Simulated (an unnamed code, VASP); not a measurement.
## One calculation of Tl, two programs

INCAR

```
SYSTEM = Tl
PREC = Accurate ; ENCUT = 600
EDIFF = 1E-6 ; ISMEAR = -1
SIGMA = 0.1 ; LREAL = .False.
LASPH = .True. ; NELM = 60
ALGO = Normal ; ISIF = 3
LWAVE = .False. ; LCHARG = .False.
GGA = RE ; IBRION = 2
NSW = 80 ; EDIFFG = -0.01
```

Contents of KPOINTS:

```
regular mesh
0
Gamma
  8 8 8
  0 0 0
```

Contents of POSCAR:

```
Tl
1.0
    0.0000000000      3.3575531457      3.3575531457
    3.3575531457      0.0000000000      3.3575531457
    3.3575531457      3.3575531457      0.0000000000
Tl
2
Direct
    0.1250000000      0.1250000000      0.1250000000
    0.8750000000      0.8750000000      0.8750000000
```

Input for the unnamed code:

```yaml
crystal:
  lattice:
    - [0.0, 3.3575531457, 3.3575531457]
    - [3.3575531457, 0.0, 3.3575531457]
    - [3.3575531457, 3.3575531457, 0.0]
  atoms:
    - { symbol: Tl, position: [0.125, 0.125, 0.125] }
    - { symbol: Tl, position: [0.875, 0.875, 0.875] }
hamiltonian:
  xc: revpbe
  pseudopotentials:
    kind: paw
    paw:
      Tl: "pseudopotentials/Tl.paw"
basis:
  ecutwfc: 420
  fft_grid_basis: typed
kpoints:
  mp_grid: { grid: [8, 8, 8], shift: [0, 0, 0] }
magnetization:
  spin_polarized: false
scf:
  occupations: { method: fermi_dirac, width: 0.1 }
relax:
  max_steps: 60
  f_tol: 0.01
  cell: {}
output:
  write_density: true
  write_potential: true
  elf: true
  volumetric_format: npy
```

Alike in both runs: task relaxation of cell and atoms; functional revPBE; k mesh 8 × 8 × 8; occupations fermi-dirac, width 0.1 eV; no spin polarisation.

```csv
,VASP,unnamed code
version,VASP 6.6.1,unnamed code
potentials or method,"VASP PAW PBE potentials, release 64 (Tl_d), cutoff 600 eV","plane waves (420 eV) with PAW, scalar-relativistic"
valence electrons in the cell,26,26
```

|  | VASP | unnamed code | unnamed code less VASP |
| --- | --- | --- | --- |
| relaxed volume (Å³/atom) | 48.13 | 48.16 | +0.027 |
| relaxed cell length with the largest relative difference (Å) | 5.144 | 5.145 | +0.0010 |

VASP's potentials were made for PBE, not for revPBE.

Neither program's run includes spin-orbit coupling. Noted on VASP's run: the volume moved by over 15 %.
